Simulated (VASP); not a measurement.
# Be2Se (P-1) in VASP: single point with PBE

Aim: the single point of Be2Se with PBE.

Program: VASP 6.6.1. These are calculated values, not measurements. Logs are shortened: lines on timing, memory, paths and dates and some standing lists are left out, and cuts for length are marked.

## (1) The cell of the first run

The typed cell holds 6 atoms: a = 3.586 Å, b = 5.156 Å, c = 5.839 Å, α = 64.55°, β = 72.12°, γ = 69.68°.

## (2) Single point, PBE

Contents of INCAR:

```
PREC = Accurate
ENCUT = 520
EDIFF = 1E-7
ISMEAR = 0
SIGMA = 0.1
LREAL = F
LASPH = T
NELM = 60
ALGO = Normal
ISIF = 2
LWAVE = F
LCHARG = T
GGA = PE
LELF = T
LVHAR = T
NBANDS = 19
```

Contents of KPOINTS:

```
regular mesh
0
Gamma
  6 4 4
```

Contents of POSCAR:

```
Be2Se
1.0
    3.5823313045      0.1633316846      0.0534114171
    1.5689549766      4.9110681139     -0.0390773844
    1.6190156974      2.1585305588      5.1786109315
Be Se
4 2
Direct
    0.2851255453      0.1656221486      0.7635116955
    0.8177470287      0.3683534127      0.4961225983
    0.7148744547      0.8343778514      0.2364883045
    0.1822529713      0.6316465873      0.5038774017
    0.0882289817      0.1315689200      0.1933881519
    0.9117710183      0.8684310800      0.8066118481
```

Potentials or basis: VASP PAW PBE potentials, release 64 (Be, Se).

The run is started by

```sh
$ cat potpaw_PBE.64/Be/POTCAR potpaw_PBE.64/Se/POTCAR > POTCAR
$ mpirun -np 1 vasp_std > vasp.out
```

OUTCAR:

```text
PREC = Accurate
   ENCUT = 520
   EDIFF = 1E-7
   ISMEAR = 0
   LREAL = F
   LASPH = T
   NELM = 60
   ISIF = 2
   GGA = PE

 ion  position               nearest neighbor table
   1  0.285  0.166  0.764-   4 2.19   6 2.26   6 2.26   2 2.31   2 2.31   5 2.33
   2  0.818  0.368  0.496-   3 2.19   4 2.21   4 2.21   1 2.31   1 2.31   5 2.35   6 2.41
   3  0.715  0.834  0.236-   2 2.19   5 2.26   5 2.26   4 2.31   4 2.31   6 2.33
   4  0.182  0.632  0.504-   1 2.19   2 2.21   2 2.21   3 2.31   3 2.31   6 2.35   5 2.41
   5  0.088  0.132  0.193-   3 2.26   3 2.26   1 2.33   2 2.35   4 2.41
   6  0.912  0.868  0.807-   1 2.26   1 2.26   3 2.33   4 2.35   2 2.41

  LATTYP: Found a triclinic cell.
 ALAT       =     5.8393901378
 B/A-ratio  =     1.0102813801
 C/A-ratio  =     0.6141823841
 COS(alpha) =     0.0003989799
 COS(beta)  =     0.3069809005
 COS(gamma) =     0.6142400551

  Lattice vectors:

 A1 = (   1.6190156974,   2.1585305588,   5.1786109315)
 A2 = (   0.0500607208,  -2.7525375551,   5.2176883159)
 A3 = (   3.5823313045,   0.1633316846,   0.0534114171)

Analysis of symmetry for initial positions (statically):
=====================================================================
 Subroutine PRICEL returns:
 Original cell was already a primitive cell.

 Routine SETGRP: Setting up the symmetry group for a
 triclinic supercell.

 Subroutine GETGRP returns: Found  2 space group operations
 (whereof  2 operations were pure point group operations)
 out of a pool of  2 trial point group operations.

The static configuration has the point symmetry S_2 .

Analysis of symmetry for dynamics (positions and initial velocities):
=====================================================================
 Subroutine PRICEL returns:
 Original cell was already a primitive cell.

 Routine SETGRP: Setting up the symmetry group for a
 triclinic supercell.

 Subroutine GETGRP returns: Found  2 space group operations
 (whereof  2 operations were pure point group operations)
 out of a pool of  2 trial point group operations.

The dynamic configuration has the point symmetry S_2 .

 Subroutine INISYM returns: Found  2 space group operations
 (whereof  2 operations are pure point group operations),
 and found     1 'primitive' translations

----------------------------------------------------------------------------------------

                                     Primitive cell

  volume of cell :      89.8287

[... 99 lines left out ...]
   NSW    =      0    number of steps for IOM
   IBRION =     -1    ionic relax: 0-MD 1-quasi-New 2-CG
   NFREE  =      0    steps in history (QN), initial steepest desc. (CG)
   ISIF   =      2    stress and relaxation
   ISYM   =      2    0-nonsym 1-usesym 2-fastsym
   POTIM  = 0.5000    time-step for ionic-motion
   TEBEG  =    0.0;   TEEND  =   0.0 temperature during run
   PSTRESS=    0.0 pullay stress
   NELECT =      20.0000    total number of electrons
   NUPDOWN=      -1.0000    fix difference up-down
   EMIN   =  10.00;   EMAX   =-10.00  energy-range for DOS
   EFERMI =   0.00;   METHOD = LEGACY
   ISMEAR =     0;   SIGMA  =   0.10  broadening in eV -4-tet -1-fermi 0-gaus
   EFERMI_NEDOS =   21; number of points for ismear=-14 and -15
   IALGO  =     38    algorithm
   IMIX   =      4    mixing-type and parameters
     AMIX     =   0.40;   BMIX     =  1.00
     AMIX_MAG =   1.60;   BMIX_MAG =  1.00
  volume/ion in A,a.u.               =      14.97       101.03
  Fermi-wavevector in a.u.,A,eV,Ry     =   0.992232  1.875046 13.395265  0.984524
  Thomas-Fermi vector in A             =   2.124029
   LORBIT       =      0    0 simple, 1 ext, 2 COOP (PROOUT), +10 PAW based schemes
   GGA     = PE    functional components
   LHFCALC =     F    Hartree Fock is set to
   AEXX    =    0.0000 exact exchange contribution
   IVDW    =     0    specifies the selected vdW correction
   LEPSILON=     F    determine dielectric tensor
   LRPA    =     F    only Hartree local field effects (RPA)
 non-spin polarized calculation
 Gauss-broadening in eV      SIGMA  =   0.10
  energy-cutoff  :      520.00
  volume of cell :       89.83
 maximum number of plane-waves:      2440
   NGX = 13   NGY = 19   NGZ = 21

 number of electron      20.0000000 magnetization

 Free energy of the ion-electron system (eV)
  ---------------------------------------------------
  ext. energy  EPLUGINS =         0.00000000
  ---------------------------------------------------
  free energy    TOTEN  =       -22.76216019 eV

  energy without entropy =      -22.75846055  energy(sigma->0) =      -22.76031037

 E-fermi :   4.9130     XC(G=0):  -9.4239

 val. band max:        4.8612404535   @ k =   0.1667   0.5000   0.5000
 cond. band min:       4.9405383580   @ k =   0.3333  -0.0000   0.5000
 fundamental gap:      0.0792979045
 Fermi energy:         4.9130485223

 k-point     1 :       0.0000    0.0000    0.0000
  band No.  band energies     occupation
      1     -10.7252      2.00000
      2      -8.7631      2.00000
      3      -2.4347      2.00000
      4      -0.6781      2.00000
      5      -0.4393      2.00000
      6      -0.1415      2.00000
[... 505 lines left out ...]
      6      -0.1516      2.00000
[... 11 lines left out ...]
     18      11.7495      0.00000
     19      12.1679      0.00000

 [... further k-points ...]

------------------------ aborting loop because EDIFF is reached ----------------------------------------

  FORCE on cell =-STRESS in cart. coord.  units (eV):
  Direction    XX          YY          ZZ          XY          YZ          ZX
  --------------------------------------------------------------------------------------
  -------------------------------------------------------------------------------------
  Total        0.0881624      0.1041210      0.0370750      0.0098405      0.0141347      0.0034283
  in kB        1.5724591      1.8570955      0.6612679      0.1755151      0.2521056      0.0611471
  external PRESSURE =       1.3636075 kB  Pullay stress =       0.0000000 kB

 VOLUME and BASIS-vectors are now :
 -----------------------------------------------------------------------------
  energy-cutoff  :      520.00
  volume of cell :       89.83
      direct lattice vectors                 reciprocal lattice vectors
     3.582331304  0.163331685  0.053411417     0.284061496 -0.091154373 -0.050812954
     1.568954977  4.911068114 -0.039077384    -0.008132607  0.205558317 -0.083137563
     1.619015697  2.158530559  5.178610931    -0.002991136  0.002491279  0.192998703

 POSITION                                       TOTAL-FORCE (eV/Angst)
 -----------------------------------------------------------------------------------
      2.51741      2.50802      3.96269        -0.000515      0.012718     -0.009785
      4.31060      3.01347      2.59851        -0.000860      0.006242      0.000583
      4.25290      4.72492      1.23026         0.000515     -0.012718      0.009785
      2.45970      4.21946      2.59444         0.000860     -0.006242     -0.000583
      0.83559      1.07799      1.00105        -0.002108      0.015539     -0.004103
      5.93471      6.15494      4.19189         0.002108     -0.015539      0.004103
 -----------------------------------------------------------------------------------
    total drift:                               -0.000000     -0.000000     -0.000000

  FREE ENERGIE OF THE ION-ELECTRON SYSTEM (eV)
  ---------------------------------------------------
  free  energy   TOTEN  =       -22.7621601852 eV

  energy  without entropy=      -22.7584605499  energy(sigma->0) =      -22.76031037
```

Wall time 65 s (1 thread of AMD EPYC 9R45 (Zen 5), shared host); peak memory 0.22 GiB.

What came out:

```yaml
Free_energy: -22.7622 eV
Pressure: 0.1 GPa
Largest_force: 0.016 eV/Å
Band_gap_on_the_k_mesh: zero (bands 10 and 11 overlap by 1.63 eV)
```

Forces in eV/Å, atoms in the order of the input:
```
Be  -0.001  0.013 -0.010
Be  -0.001  0.006  0.001
Be   0.001 -0.013  0.010
Be   0.001 -0.006 -0.001
Se  -0.002  0.016 -0.004
Se   0.002 -0.016  0.004
```

The gap in the log of VASP goes by the Fermi energy; the results here count the filled bands.